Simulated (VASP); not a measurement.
# Se (P3_121) in VASP: a series of runs

Runs on Se. Level: PBEsol+D3(BJ). Tasks: single point.

Everything below comes from runs of VASP 6.6.1. Logs are shortened: lines on timing, memory, paths and dates and some standing lists are left out, and cuts for length are marked.

## 1. The cell of the first run

Symmetry: P3_121, No. 152, trigonal system. Conventional cell: a = 4.186 Å, b = 4.186 Å, c = 4.429 Å, α = 90.00°, β = 90.00°, γ = 120.00°. Within 3.2 Å of Se (site symmetry 2) lie 6 Se at 2.40 to 3.09 Å.

## 2. Single point, PBEsol+D3(BJ) (22.40 Å³/atom, c/a of the conventional cell at fixed volume 1.0582)

INCAR

```
SYSTEM = Se
PREC = Accurate
ENCUT = 520
EDIFF = 1E-7
ISMEAR = 0
SIGMA = 0.03
LREAL = .False.
LASPH = .True.
NELM = 80
ALGO = Normal
ISIF = 2
LWAVE = .False.
LCHARG = .True.
GGA = PS
IVDW = 12
LELF = .True.
LVHAR = .True.
NBANDS = 16
```

KPOINTS

```
regular mesh
0
Gamma
  12 12 8
  0 0 0
```

POSCAR

```
Se
1.0
    4.1855656779      0.0000000000      0.0000000000
   -2.0927828390      3.6248062063      0.0000000000
    0.0000000000      0.0000000000      4.4291656004
Se
3
Direct
    0.2610773134      0.0000000000      0.3333333333
    0.0000000000      0.2610773134      0.6666666667
    0.7389226866      0.7389226866      0.0000000000
```

Potentials or basis: VASP PAW PBE potentials, release 64 (Se).

Started as:

```
$ cat potpaw_PBE.64/Se/POTCAR > POTCAR
$ mpirun -np 1 vasp_std > vasp.out
```

OUTCAR:

```text
SYSTEM = Se
   PREC = Accurate
   ENCUT = 520
   EDIFF = 1E-7
   ISMEAR = 0
   LREAL = .False.
   LASPH = .True.
   NELM = 80
   ISIF = 2
   GGA = PS
   IVDW = 12
 IVDW          = 12

 ion  position               nearest neighbor table
   1  0.261  0.000  0.333-   3 2.40   2 2.40
   2  0.000  0.261  0.667-   3 2.40   1 2.40
   3  0.739  0.739  0.000-   1 2.40   2 2.40

  LATTYP: Found a hexagonal cell.
 ALAT       =     4.1855656779
 C/A-ratio  =     1.0582000000

  Lattice vectors:

 A1 = (   4.1855656779,   0.0000000000,   0.0000000000)
 A2 = (  -2.0927828390,   3.6248062063,   0.0000000000)
 A3 = (   0.0000000000,   0.0000000000,   4.4291656004)

Analysis of symmetry for initial positions (statically):
=====================================================================
 Subroutine PRICEL returns:
 Original cell was already a primitive cell.

 Routine SETGRP: Setting up the symmetry group for a
 hexagonal supercell.

 Subroutine GETGRP returns: Found  6 space group operations
 (whereof  2 operations were pure point group operations)
 out of a pool of 24 trial point group operations.

The static configuration has the point symmetry C_2 .
 The point group associated with its full space group is D_3 .

Analysis of symmetry for dynamics (positions and initial velocities):
=====================================================================
 Subroutine PRICEL returns:
 Original cell was already a primitive cell.

 Routine SETGRP: Setting up the symmetry group for a
 hexagonal supercell.

 Subroutine GETGRP returns: Found  6 space group operations
 (whereof  2 operations were pure point group operations)
 out of a pool of 24 trial point group operations.

The dynamic configuration has the point symmetry C_2 .
 The point group associated with its full space group is D_3 .

 Subroutine INISYM returns: Found  6 space group operations
 (whereof  2 operations are pure point group operations),
 and found     1 'primitive' translations

----------------------------------------------------------------------------------------

                                     Primitive cell

  volume of cell :      67.1987

  direct lattice vectors                    reciprocal lattice vectors
     4.185565678  0.000000000  0.000000000     0.238916332  0.137938409  0.000000000
    -2.092782839  3.624806206  0.000000000     0.000000000  0.275876817  0.000000000
     0.000000000  0.000000000  4.429165600     0.000000000  0.000000000  0.225776160

  length of vectors
     4.185565678  4.185565678  4.429165600     0.275876817  0.275876817  0.225776160

  position of ions in fractional coordinates (direct lattice)
     0.261077313  0.000000000  0.333333333
     0.000000000  0.261077313  0.666666667
     0.738922687  0.738922687  0.000000000

  ion indices of the primitive-cell ions
   primitive index   ion index
                 1           1
                 2           2
                 3           3

----------------------------------------------------------------------------------------

 KPOINTS: regular mesh

Automatic generation of k-mesh.
 Grid dimensions read from file:
 generate k-points for:   12   12    8

 Generating k-lattice:

  Cartesian coordinates                     Fractional coordinates (reciprocal lattice)
     0.019909694  0.011494867  0.000000000     0.083333333  0.000000000  0.000000000
     0.000000000  0.022989735  0.000000000     0.000000000  0.083333333  0.000000000
     0.000000000  0.000000000  0.028222020     0.000000000  0.000000000  0.125000000

  Length of vectors
     0.022989735  0.022989735  0.028222020

  Shift w.r.t. Gamma in fractional coordinates (k-lattice)
     0.000000000  0.000000000  0.000000000

 Subroutine IBZKPT returns following result:
 ===========================================

 Found    131 irreducible k-points:

 Following reciprocal coordinates:
            Coordinates               Weight
  0.000000  0.000000  0.000000      1.000000
  0.083333  0.000000  0.000000      6.000000
  0.166667  0.000000  0.000000      6.000000
  0.250000  0.000000  0.000000      6.000000
  0.333333  0.000000  0.000000      6.000000
  0.416667  0.000000  0.000000      6.000000
[... 16 lines left out ...]
  0.166667  0.000000  0.125000      6.000000
  0.000000  0.166667  0.125000      6.000000
 [... further k-points ...]
   k-points           NKPTS =    131   k-points in BZ     NKDIM =    131   number of bands    NBANDS=     16
   number of dos      NEDOS =    301   number of ions     NIONS =      3
   total plane-waves  NPLWV =  36864
   dimension x,y,z NGX =    32 NGY =   32 NGZ =   36
   dimension x,y,z NGXF=    64 NGYF=   64 NGZF=   72
   ions per type =               3
   NGX,Y,Z   is equivalent  to a cutoff of  12.71, 12.71, 13.51 a.u.
   NGXF,Y,Z  is equivalent  to a cutoff of  25.42, 25.42, 27.02 a.u.
 SYSTEM =  Se
   PREC   = accura    normal or accurate (medium, high low for compatibility)
   ISTART =      0    job   : 0-new  1-cont  2-samecut
   ICHARG =      2    charge: 1-file 2-atom 10-const
   ISPIN  =      1    spin polarized calculation?
   LNONCOLLINEAR =      F non collinear calculations
   LSORBIT =      F    spin-orbit coupling
   LASPH  =      T    aspherical Exc in radial PAW
   ENCUT  =  520.0 eV  38.22 Ry    6.18 a.u.   7.78  7.78  8.24*2*pi/ulx,y,z
   NELM   =     80;   NELMIN=  2; NELMDL= -5     # of ELM steps
   EDIFF  = 0.1E-06   stopping-criterion for ELM
   LREAL  =      F    real-space projection
   EDIFFG = 0.1E-05   stopping-criterion for IOM
   NSW    =      0    number of steps for IOM
   IBRION =     -1    ionic relax: 0-MD 1-quasi-New 2-CG
   NFREE  =      0    steps in history (QN), initial steepest desc. (CG)
   ISIF   =      2    stress and relaxation
   ISYM   =      2    0-nonsym 1-usesym 2-fastsym
   POTIM  = 0.5000    time-step for ionic-motion
   TEBEG  =    0.0;   TEEND  =   0.0 temperature during run
   PSTRESS=    0.0 pullay stress
   NELECT =      18.0000    total number of electrons
   NUPDOWN=      -1.0000    fix difference up-down
   EMIN   =  10.00;   EMAX   =-10.00  energy-range for DOS
   EFERMI =   0.00;   METHOD = LEGACY
   ISMEAR =     0;   SIGMA  =   0.03  broadening in eV -4-tet -1-fermi 0-gaus
   EFERMI_NEDOS =   21; number of points for ismear=-14 and -15
   IALGO  =     38    algorithm
   IMIX   =      4    mixing-type and parameters
     AMIX     =   0.40;   BMIX     =  1.00
     AMIX_MAG =   1.60;   BMIX_MAG =  1.00
  volume/ion in A,a.u.               =      22.40       151.16
  Fermi-wavevector in a.u.,A,eV,Ry     =   1.055307  1.994241 15.152432  1.113672
  Thomas-Fermi vector in A             =   2.190500
   LORBIT       =      0    0 simple, 1 ext, 2 COOP (PROOUT), +10 PAW based schemes
   GGA     = PS    functional components
   LHFCALC =     F    Hartree Fock is set to
   AEXX    =    0.0000 exact exchange contribution
   IVDW    =    12    specifies the selected vdW correction
   LEPSILON=     F    determine dielectric tensor
   LRPA    =     F    only Hartree local field effects (RPA)
 non-spin polarized calculation
 Gauss-broadening in eV      SIGMA  =   0.03
  energy-cutoff  :      520.00
  volume of cell :       67.20
 maximum number of plane-waves:      1840
   NGX = 15   NGY = 15   NGZ = 17

 number of electron      18.0000001 magnetization

 Free energy of the ion-electron system (eV)
  ---------------------------------------------------
  ext. energy  EPLUGINS =         0.00000000
  ---------------------------------------------------
  free energy    TOTEN  =       -11.26875065 eV

  energy without entropy =      -11.26860406  energy(sigma->0) =      -11.26867736

 E-fermi :   4.9956     XC(G=0): -10.0177

 val. band max:        4.9331916537   @ k =  -0.0833   0.4167   0.3750
 cond. band min:       5.0024608423   @ k =   0.0833   0.0000   0.3750
 fundamental gap:      0.0692691886
 Fermi energy:         4.9956474585

 k-point     1 :       0.0000    0.0000    0.0000
  band No.  band energies     occupation
      1     -12.1021      2.00000
      2      -7.1223      2.00000
      3      -7.1223      2.00000
      4      -0.2391      2.00000
      5       0.6517      2.00000
      6       0.6517      2.00000
[... 8 lines left out ...]
     15      11.9479      0.00000
     16      12.7844      0.00000

 k-point     2 :       0.0833    0.0000    0.0000
  band No.  band energies     occupation
      1     -12.0537      2.00000
      2      -7.1819      2.00000
      3      -7.1280      2.00000
      4      -0.3980      2.00000
      5       0.3917      2.00000
      6       0.5271      2.00000
[... 8 lines left out ...]
     15      12.1328      0.00000
     16      12.6370      0.00000

 k-point     3 :       0.1667    0.0000    0.0000
  band No.  band energies     occupation
      1     -11.9132      2.00000
      2      -7.3647      2.00000
      3      -7.1426      2.00000
      4      -0.7122      2.00000
      5      -0.0000      2.00000
      6       0.2893      2.00000
[... 8 lines left out ...]
     15      12.2256      0.00000
     16      13.1337      0.00000

 k-point     4 :       0.2500    0.0000    0.0000
  band No.  band energies     occupation
      1     -11.6959      2.00000
      2      -7.6639      2.00000
      3      -7.1607      2.00000
      4      -0.9255      2.00000
      5      -0.3398      2.00000
      6       0.0927      2.00000
[... 8 lines left out ...]
     15      12.3478      0.00000
     16      13.8579      0.00000
[... 324 lines left out ...]
 k-point    22 :       0.0000    0.0833    0.1250
  band No.  band energies     occupation
      1     -11.9605      2.00000
      2      -8.0783      2.00000
      3      -6.3000      2.00000
      4      -0.3574      2.00000
      5       0.3327      2.00000
      6       0.6116      2.00000
[... 8 lines left out ...]
     15      12.1316      0.00000
     16      12.3930      0.00000

 k-point    23 :       0.1667    0.0000    0.1250
  band No.  band energies     occupation
      1     -11.8223      2.00000
      2      -8.0752      2.00000
      3      -6.5428      2.00000
      4      -0.5152      2.00000
      5      -0.0058      2.00000
      6       0.4234      2.00000
[... 8 lines left out ...]
     15      11.7357      0.00000
     16      12.6457      0.00000

 k-point    24 :       0.0000    0.1667    0.1250
  band No.  band energies     occupation
      1     -11.8208      2.00000
      2      -8.1168      2.00000
      3      -6.4599      2.00000
      4      -0.8257      2.00000
      5       0.0118      2.00000
      6       0.3639      2.00000
[... 8 lines left out ...]
     15      12.5303      0.00000
     16      13.0931      0.00000

 [... further k-points ...]

------------------------ aborting loop because EDIFF is reached ----------------------------------------

 Edisp (eV)   -1.00779

 E8    (eV) :    -0.6361

  FORCE on cell =-STRESS in cart. coord.  units (eV):
  Direction    XX          YY          ZZ          XY          YZ          ZX
  --------------------------------------------------------------------------------------
  -------------------------------------------------------------------------------------
  Total       0.70396     0.70396     3.21741    -0.00000     0.00000     0.00000
  in kB      16.78407    16.78407    76.71064    -0.00000     0.00000     0.00000
  external pressure =       36.76 kB  Pullay stress =        0.00 kB

 VOLUME and BASIS-vectors are now :
 -----------------------------------------------------------------------------
  energy-cutoff  :      520.00
  volume of cell :       67.20
      direct lattice vectors                 reciprocal lattice vectors
     4.185565678  0.000000000  0.000000000     0.238916332  0.137938409  0.000000000
    -2.092782839  3.624806206  0.000000000     0.000000000  0.275876817  0.000000000
     0.000000000  0.000000000  4.429165600     0.000000000  0.000000000  0.225776160

 POSITION                                       TOTAL-FORCE (eV/Angst)
 -----------------------------------------------------------------------------------
      1.09276      0.00000      1.47639         0.361048      0.000000     -0.000000
     -0.54638      0.94635      2.95278        -0.180524      0.312677      0.000000
      1.54640      2.67845      0.00000        -0.180524     -0.312677     -0.000000
 -----------------------------------------------------------------------------------
    total drift:                                0.000000     -0.000000     -0.000000

  FREE ENERGIE OF THE ION-ELECTRON SYSTEM (eV)
  ---------------------------------------------------
  free  energy   TOTEN  =       -12.2765436744 eV

  energy  without entropy=      -12.2763970815  energy(sigma->0) =      -12.27647038
```

Run time: 41 s. Hardware: 1 thread of Intel Xeon 6975P-C (Granite Rapids), shared host; peak memory 0.26 GiB.

Results:

```yaml
Free_energy: -12.2765 eV
Pressure: 3.7 GPa
Largest_force: 0.361 eV/Å
Band_gap_on_the_k_mesh: zero (bands 9 and 10 overlap by 0.67 eV)
Dispersion_energy_per_atom: -0.336 eV
```

Forces on the atoms (eV/Å):
```
Se   0.361  0.000  0.000
Se  -0.181  0.313  0.000
Se  -0.181 -0.313  0.000
```

Levels at points of the mesh, in eV from the Fermi level:
| k point | band 7 | band 8 | band 9 | band 10 | band 11 | band 12 |
| --- | --- | --- | --- | --- | --- | --- |
| (0.00, 0.00, 0.00) | -2.99 | -2.99 | -1.57 | 0.93 | 1.55 | 1.55 |
| (0.50, 0.00, 0.00) | -3.79 | -1.81 | -1.33 | 1.10 | 1.18 | 3.61 |
| (0.00, 0.00, 0.50) | -2.58 | -2.58 | -1.60 | -0.40 | -0.40 | 0.35 |
| (0.50, 0.00, 0.50) | -3.50 | -2.60 | 0.27 | 2.16 | 2.41 | 2.81 |

Caveat: the cell differs from its parent crystal (c/a of the conventional cell at fixed volume 1.0582); the stress differs along the axes, from 2 to 8 GPa; the PAW data sets were made with another functional, which shifts forces and pressure a little.

(Continued in part 2 of 2.)

The gap in the log of VASP goes by the Fermi energy; the results here count the filled bands.